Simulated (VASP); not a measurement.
Crystal: Pt.

```
CELL_PARAMETERS angstrom
-1.58422 1.58422 1.58422
1.58422 -1.58422 1.58422
1.58422 1.58422 -1.58422
ATOMIC_POSITIONS crystal
Pt 0.00000 0.00000 0.00000
```

This isn't the form of Pt at room conditions, which is fcc.

```yaml
Program: VASP 6.6.1
Task: relaxation of cell and atoms
Functional: HSE06
Potentials_or_basis: VASP PAW PBE potentials, release 64 (Pt)
Cutoff: 600 eV
k_mesh: 6 × 6 × 6
Occupations: fermi-dirac, width 0.05 eV
Spin: no spin polarisation
```

At the start: pressure -8.6 GPa; volume 15.90 Å³/atom.

**Question.** How do energy, volume and symmetry change on relaxing?

**Answer.** Over 4 steps the energy falls by 15.6 meV/atom and the volume is 15.35 Å³/atom (-3.5 %); space group Im-3m (No. 229, to 0.1 Å) before and after.

Step by step:
```
step  energy change (eV)  largest force (eV/Å)  pressure (GPa)  volume (Å³)
   1              0.0000                0.0000           -8.63        15.90
   2              0.1009                0.0000           30.82        14.01
   3             -0.0155                0.0000           -0.30        15.36
   4             -0.0156                0.0000           -0.04        15.35
```

Final structure:
```cif
data_structure
_symmetry_space_group_name_H-M 'P 1'
_symmetry_Int_Tables_number 1
_cell_length_a 2.7117
_cell_length_b 2.7117
_cell_length_c 2.7117
_cell_angle_alpha 109.471
_cell_angle_beta 109.471
_cell_angle_gamma 109.471
_cell_volume 15.35
loop_
_atom_site_label
_atom_site_type_symbol
_atom_site_fract_x
_atom_site_fract_y
_atom_site_fract_z
_atom_site_occupancy
Pt1 Pt 0.00000 0.00000 0.00000 1
```

Caveat: the k points lie up to 0.47 Å⁻¹ apart in the final cell, too coarse for converged energies and pressures of a metal; the PAW data sets were made with another functional, which shifts forces and pressure a little.

A run of the HSE06 cell relaxation behind this took 62 min of wall time on one MPI rank of AMD EPYC 7R43 (Zen 3). Command: `mpirun -np 1 vasp_std > vasp.out`. The host was shared with other jobs.
